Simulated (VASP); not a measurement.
# Mg3CdS4 (P1) in VASP: relaxation of cell and atoms with PBE

Aim: the relaxation of cell and atoms of Mg3CdS4 with PBE.

All numbers are computed with VASP 6.6.1; they aren't measurements. Logs are shortened: lines on timing, memory, paths and dates and some standing lists are left out, and cuts for length are marked.

**1. The cell of the first run**

The typed cell holds 8 atoms: a = 5.290 Å, b = 5.360 Å, c = 5.235 Å, α = 92.45°, β = 90.72°, γ = 91.53°.

**2. Relaxation of cell and atoms, PBE**

The input, INCAR:

```
SYSTEM = Mg3CdS4
ALGO     = Normal         ! electronic algorithm
EDIFF    = 1E-6           ! SCF threshold, eV
EDIFFG   = -0.025         ! ionic threshold
ENCUT    = 600            ! plane-wave cutoff, eV
GGA      = PE             ! functional
IBRION   = 2              ! ionic algorithm
ISIF     = 3              ! what is computed and relaxed
ISMEAR   = 0              ! smearing method
LASPH    = .TRUE.         ! aspherical terms in the spheres
LCHARG   = .FALSE.        ! write CHGCAR
LREAL    = .FALSE.        ! projectors in reciprocal space
LWAVE    = .FALSE.        ! write WAVECAR
NELM     = 80             ! most SCF steps
NSW      = 80             ! ionic steps
PREC     = Accurate       ! precision mode
SIGMA    = 0.1            ! smearing width, eV
```

The input, KPOINTS:

```
k-points
0
G
  4 4 4
  0 0 0
```

The input, POSCAR:

```
Mg3CdS4
1.0
    5.2891759381     -0.0713536387     -0.0338729561
   -0.0713536387      5.3583219575     -0.1133182876
   -0.0338729561     -0.1133182876      5.2335066496
Mg Cd S
3 1 4
Direct
    0.4975754439     -0.0038386131      0.5055574526
    0.5076689593      0.4970593458     -0.0022856308
   -0.0038532334      0.4955278988      0.4924971686
   -0.0081629763      0.0051957183     -0.0004945187
    0.0005823160      0.4992740263     -0.0108033047
    0.4953195255      0.5126366240      0.5061388343
    0.0062499258     -0.0065575754      0.4989076885
    0.5046200393      0.0007025752      0.0104823102
```

Potentials or basis: VASP PAW PBE potentials, release 64 (Mg, Cd, S).

Launch:

```
> cat potpaw_PBE.64/Mg/POTCAR potpaw_PBE.64/Cd/POTCAR potpaw_PBE.64/S/POTCAR > POTCAR
> mpirun -np 1 vasp_std > vasp.out
```

OUTCAR:

```text
SYSTEM = Mg3CdS4
   EDIFF = 1E-6
   EDIFFG = -0.025
   ENCUT = 600
   GGA = PE
   IBRION = 2
   ISIF = 3
   ISMEAR = 0
   LASPH = .TRUE.
   LREAL = .FALSE.
   NELM = 80
   NSW = 80
   PREC = Accurate

 ion  position               nearest neighbor table
   1  0.498  0.996  0.506-   6 2.59   8 2.59   7 2.60   8 2.64   7 2.69   6 2.77   2 3.64   4 3.65

   2  0.508  0.497  0.998-   6 2.58   5 2.61   6 2.66   8 2.66   5 2.68   8 2.70   3 3.64   1 3.64
                             4 3.69
   3  0.996  0.496  0.492-   5 2.60   5 2.64   6 2.64   6 2.66   7 2.67   7 2.69   4 3.60   2 3.64

   4  0.992  0.005  1.000-   8 2.58   7 2.62   7 2.62   5 2.65   5 2.71   8 2.71   3 3.60   1 3.65
                             2 3.69
   5  0.001  0.499  0.989-   3 2.60   2 2.61   3 2.64   4 2.65   2 2.68   4 2.71
   6  0.495  0.513  0.506-   2 2.58   1 2.59   3 2.64   3 2.66   2 2.66   1 2.77
   7  0.006  0.993  0.499-   1 2.60   4 2.62   4 2.62   3 2.67   1 2.69   3 2.69
   8  0.505  0.001  0.010-   4 2.58   1 2.59   1 2.64   2 2.66   2 2.70   4 2.71

  LATTYP: Found a triclinic cell.
 ALAT       =     5.2897656681
 B/A-ratio  =     1.4424830847
 C/A-ratio  =     1.6856835707
 COS(alpha) =     0.0014926156
 COS(beta)  =     0.5698202705
 COS(gamma) =     0.7119765536

  Lattice vectors:

 A1 = (  -5.2891759381,   0.0713536387,   0.0338729561)
 A2 = (  -5.3605295768,   5.4296755962,  -0.0794453315)
 A3 = (  -5.1839493433,  -5.1736500312,  -5.0863154059)

Analysis of symmetry for initial positions (statically):
=====================================================================
 Subroutine PRICEL returns:
 Original cell was already a primitive cell.

 Routine SETGRP: Setting up the symmetry group for a
 triclinic supercell.

 Subroutine GETGRP returns: Found  1 space group operations
 (whereof  1 operations were pure point group operations)
 out of a pool of  2 trial point group operations.

The static configuration has the point symmetry C_1 .

Analysis of symmetry for dynamics (positions and initial velocities):
=====================================================================
 Subroutine PRICEL returns:
 Original cell was already a primitive cell.

 Routine SETGRP: Setting up the symmetry group for a
 triclinic supercell.

 Subroutine GETGRP returns: Found  1 space group operations
 (whereof  1 operations were pure point group operations)
 out of a pool of  2 trial point group operations.

The dynamic configuration has the point symmetry C_1 .

 Subroutine INISYM returns: Found  1 space group operations
 (whereof  1 operations are pure point group operations),
 and found     1 'primitive' translations

----------------------------------------------------------------------------------------

                                     Primitive cell

  volume of cell :     148.2221

  direct lattice vectors                    reciprocal lattice vectors
     5.289175938 -0.071353639 -0.033872956     0.189107898  0.002545289  0.001279080
    -0.071353639  5.358321958 -0.113318288     0.002545289  0.186745345  0.004059970
    -0.033872956 -0.113318288  5.233506650     0.001279080  0.004059970  0.191172661

  length of vectors
     5.289765668  5.359995016  5.234842907     0.189129351  0.186806814  0.191220046

  position of ions in fractional coordinates (direct lattice)
     0.497575444  0.996161387  0.505557453
     0.507668959  0.497059346  0.997714369
     0.996146767  0.495527899  0.492497169
     0.991837024  0.005195718  0.999505481
     0.000582316  0.499274026  0.989196695
     0.495319526  0.512636624  0.506138834
     0.006249926  0.993442425  0.498907688
     0.504620039  0.000702575  0.010482310

  ion indices of the primitive-cell ions
   primitive index   ion index
                 1           1
                 2           2
                 3           3
                 4           4
                 5           5
                 6           6
                 7           7
                 8           8

----------------------------------------------------------------------------------------

 KPOINTS: k-points

Automatic generation of k-mesh.
 Grid dimensions read from file:
 generate k-points for:    4    4    4

 Generating k-lattice:

  Cartesian coordinates                     Fractional coordinates (reciprocal lattice)
     0.047276974  0.000636322  0.000319770     0.250000000  0.000000000  0.000000000
     0.000636322  0.046686336  0.001014992     0.000000000  0.250000000  0.000000000
     0.000319770  0.001014992  0.047793165    -0.000000000 -0.000000000  0.250000000

  Length of vectors
     0.047282338  0.046701704  0.047805011

  Shift w.r.t. Gamma in fractional coordinates (k-lattice)
     0.000000000  0.000000000  0.000000000

 Subroutine IBZKPT returns following result:
 ===========================================

 Found     36 irreducible k-points:

 Following reciprocal coordinates:
            Coordinates               Weight
  0.000000  0.000000  0.000000      1.000000
  0.250000  0.000000 -0.000000      2.000000
  0.500000  0.000000 -0.000000      1.000000
  0.000000  0.250000 -0.000000      2.000000
  0.250000  0.250000 -0.000000      2.000000
  0.500000  0.250000 -0.000000      2.000000
[... 16 lines left out ...]
 -0.000000 -0.250000  0.250000      2.000000
  0.250000 -0.250000  0.250000      2.000000
 [... further k-points ...]
   k-points           NKPTS =     36   k-points in BZ     NKDIM =     36   number of bands    NBANDS=     26
   number of dos      NEDOS =    301   number of ions     NIONS =      8
   total plane-waves  NPLWV =  84672
   dimension x,y,z NGX =    42 NGY =   48 NGZ =   42
   dimension x,y,z NGXF=    84 NGYF=   96 NGZF=   84
   ions per type =               3   1   4
   NGX,Y,Z   is equivalent  to a cutoff of  13.20, 14.89, 13.34 a.u.
   NGXF,Y,Z  is equivalent  to a cutoff of  26.40, 29.78, 26.68 a.u.
 SYSTEM =  Mg3CdS4
   PREC   = accura    normal or accurate (medium, high low for compatibility)
   ISTART =      0    job   : 0-new  1-cont  2-samecut
   ICHARG =      2    charge: 1-file 2-atom 10-const
   ISPIN  =      1    spin polarized calculation?
   LNONCOLLINEAR =      F non collinear calculations
   LSORBIT =      F    spin-orbit coupling
   LASPH  =      T    aspherical Exc in radial PAW
   ENCUT  =  600.0 eV  44.10 Ry    6.64 a.u.  10.56 10.71 10.46*2*pi/ulx,y,z
   NELM   =     80;   NELMIN=  2; NELMDL= -5     # of ELM steps
   EDIFF  = 0.1E-05   stopping-criterion for ELM
   LREAL  =      F    real-space projection
   EDIFFG = -.3E-01   stopping-criterion for IOM
   NSW    =     80    number of steps for IOM
   IBRION =      2    ionic relax: 0-MD 1-quasi-New 2-CG
   NFREE  =      1    steps in history (QN), initial steepest desc. (CG)
   ISIF   =      3    stress and relaxation
   ISYM   =      2    0-nonsym 1-usesym 2-fastsym
   POTIM  = 0.5000    time-step for ionic-motion
   TEBEG  =    0.0;   TEEND  =   0.0 temperature during run
   PSTRESS=    0.0 pullay stress
   NELECT =      42.0000    total number of electrons
   NUPDOWN=      -1.0000    fix difference up-down
   EMIN   =  10.00;   EMAX   =-10.00  energy-range for DOS
   EFERMI =   0.00;   METHOD = LEGACY
   ISMEAR =     0;   SIGMA  =   0.10  broadening in eV -4-tet -1-fermi 0-gaus
   EFERMI_NEDOS =   21; number of points for ismear=-14 and -15
   IALGO  =     38    algorithm
   IMIX   =      4    mixing-type and parameters
     AMIX     =   0.40;   BMIX     =  1.00
     AMIX_MAG =   1.60;   BMIX_MAG =  1.00
  volume/ion in A,a.u.               =      18.53       125.03
  Fermi-wavevector in a.u.,A,eV,Ry     =   1.075277  2.031978 15.731330  1.156220
  Thomas-Fermi vector in A             =   2.211129
   LORBIT       =      0    0 simple, 1 ext, 2 COOP (PROOUT), +10 PAW based schemes
   GGA     = PE    functional components
   LHFCALC =     F    Hartree Fock is set to
   AEXX    =    0.0000 exact exchange contribution
   IVDW    =     0    specifies the selected vdW correction
   LEPSILON=     F    determine dielectric tensor
   LRPA    =     F    only Hartree local field effects (RPA)
 conjugate gradient relaxation of ions
 non-spin polarized calculation
 Gauss-broadening in eV      SIGMA  =   0.10
  energy-cutoff  :      600.00
  volume of cell :      148.22
 maximum number of plane-waves:      4962
   NGX = 21   NGY = 21   NGZ = 21

--------------------------------------- Ionic step        1  -------------------------------------------

 number of electron      42.0000001 magnetization

 Free energy of the ion-electron system (eV)
  ---------------------------------------------------
  ext. energy  EPLUGINS =         0.00000000
  ---------------------------------------------------
  free energy    TOTEN  =       -31.06131245 eV

  energy without entropy =      -31.06129496  energy(sigma->0) =      -31.06130371

------------------------ aborting loop because EDIFF is reached ----------------------------------------

  FORCE on cell =-STRESS in cart. coord.  units (eV):
  Direction    XX          YY          ZZ          XY          YZ          ZX
  --------------------------------------------------------------------------------------
  -------------------------------------------------------------------------------------
  Total        1.0341454      0.0274679      1.8453164      1.0725387      1.7855907      0.4953146
  in kB       11.1783885      0.2969092     19.9465786     11.5933923     19.3009863      5.3540045
  external PRESSURE =      10.4739587 kB  Pullay stress =       0.0000000 kB
[... 107 lines left out ...]
  FREE ENERGIE OF THE ION-ELECTRON SYSTEM (eV)
  ---------------------------------------------------
  free  energy   TOTEN  =       -31.1536753746 eV

  energy  without entropy=      -31.1536686710  energy(sigma->0) =      -31.15367202

[... ionic steps 4 to 9 ...]

--------------------------------------- Ionic step       10  -------------------------------------------

 number of electron      41.9999991 magnetization

------------------------ aborting loop because EDIFF is reached ----------------------------------------

  FORCE on cell =-STRESS in cart. coord.  units (eV):
  Direction    XX          YY          ZZ          XY          YZ          ZX
  --------------------------------------------------------------------------------------
  -------------------------------------------------------------------------------------
  Total       -0.1288438     -0.1351774     -0.1196396      0.0098929      0.0061998      0.0089238
  in kB       -1.3749107     -1.4424981     -1.2766919      0.1055689      0.0661589      0.0952274
  external PRESSURE =      -1.3647002 kB  Pullay stress =       0.0000000 kB
[... 69 lines left out ...]
  energy  without entropy=      -31.1829574242  energy(sigma->0) =      -31.18296024

--------------------------------------- Ionic step       12  -------------------------------------------

 number of electron      41.9999990 magnetization

 Free energy of the ion-electron system (eV)
  ---------------------------------------------------
  ext. energy  EPLUGINS =         0.00000000
  ---------------------------------------------------
  free energy    TOTEN  =       -31.18319930 eV

  energy without entropy =      -31.18319367  energy(sigma->0) =      -31.18319649

 E-fermi :   4.0896     XC(G=0):  -9.7884

 val. band max:        3.8229955343   @ k =   0.5000   0.5000   0.5000
 cond. band min:       4.3307351049   @ k =   0.0000   0.0000   0.0000
 fundamental gap:      0.5077395707
 Fermi energy:         4.0896367013

 k-point     1 :       0.0000    0.0000    0.0000
  band No.  band energies     occupation
      1      -9.2666      2.00000
      2      -8.0121      2.00000
      3      -8.0120      2.00000
      4      -7.7210      2.00000
      5      -3.8658      2.00000
      6      -3.8657      2.00000
[... 685 lines left out ...]
     25       7.8639      0.00000
     26       9.8668      0.00000

 [... further k-points ...]
[... 5 lines left out ...]
  --------------------------------------------------------------------------------------
  -------------------------------------------------------------------------------------
  Total        0.0119659      0.0184246      0.0200718     -0.0076806     -0.0359350      0.0090508
  in kB        0.1279535      0.1970178      0.2146321     -0.0821300     -0.3842604      0.0967826
  external PRESSURE =       0.1798678 kB  Pullay stress =       0.0000000 kB
[... 23 lines left out ...]
  FREE ENERGIE OF THE ION-ELECTRON SYSTEM (eV)
  ---------------------------------------------------
  free  energy   TOTEN  =       -31.1831993045 eV

  energy  without entropy=      -31.1831936734  energy(sigma->0) =      -31.18319649

 reached required accuracy - stopping structural energy minimisation
```

Wall time 11 min (1 thread of AMD EPYC 9R45 (Zen 5), shared host); peak memory 0.37 GiB.

Results:

| Property | Result |
| --- | --- |
| Free energy | -31.1832 eV |
| Relaxed volume | 18.73 Å³/atom |
| Relaxed cell | a = 5.312 Å, b = 5.311 Å, c = 5.311 Å, α = 89.96°, β = 90.01°, γ = 89.99° |
| Space group after relaxing (to 0.05 Å) | Pm-3m (No. 221) |
| Energy gained by relaxing | 15.2 meV/atom |
| Ionic steps | 12 |
| Pressure after relaxing | 0.0 GPa |
| Largest force after relaxing | 0.023 eV/Å |
| Band gap on the k mesh | 0.51 eV, indirect (least direct gap 1.20 eV) |

Forces on the atoms (eV/Å):
```
Mg   0.003 -0.001 -0.022
Mg   0.004 -0.015 -0.003
Mg  -0.008 -0.001  0.016
Cd  -0.011 -0.006 -0.001
S   -0.014  0.005  0.005
S    0.006  0.004 -0.002
S    0.006  0.003  0.006
S    0.014  0.011  0.001
```

Step by step:
```csv
step,energy change (eV),largest force (eV/Å),pressure (GPa),volume (Å³)
1,0.0000,0.4361,1.05,148.22
2,-0.0764,0.3102,-0.39,150.81
3,-0.0924,0.2269,-1.31,152.69
4,-0.1131,0.1272,0.04,149.78
5,-0.1131,0.1258,0.06,149.74
6,-0.1168,0.0757,0.09,149.69
7,-0.1195,0.0625,0.13,149.60
8,-0.1204,0.0504,-0.13,150.13
9,-0.1204,0.0474,-0.20,150.27
10,-0.1211,0.0377,-0.14,150.14
11,-0.1217,0.0308,0.00,149.86
12,-0.1219,0.0225,0.02,149.83
```

Final structure:
```
Mg Cd S
1.0
     5.31154    0.00035   -0.00062
     0.00045    5.31129    0.00220
    -0.00054    0.00195    5.31108
Mg Cd S
3 1 4
Direct
  0.49948 0.99978 0.50246
  0.50019 0.50104 0.00039
  0.00051 0.49980 0.49787
  0.00018 0.00051 0.99970
  0.00061 0.50005 0.99890
  0.49992 0.49953 0.50016
  0.99938 0.99958 0.49962
  0.49972 0.99971 0.00089
```

A k mesh can miss the band edges.
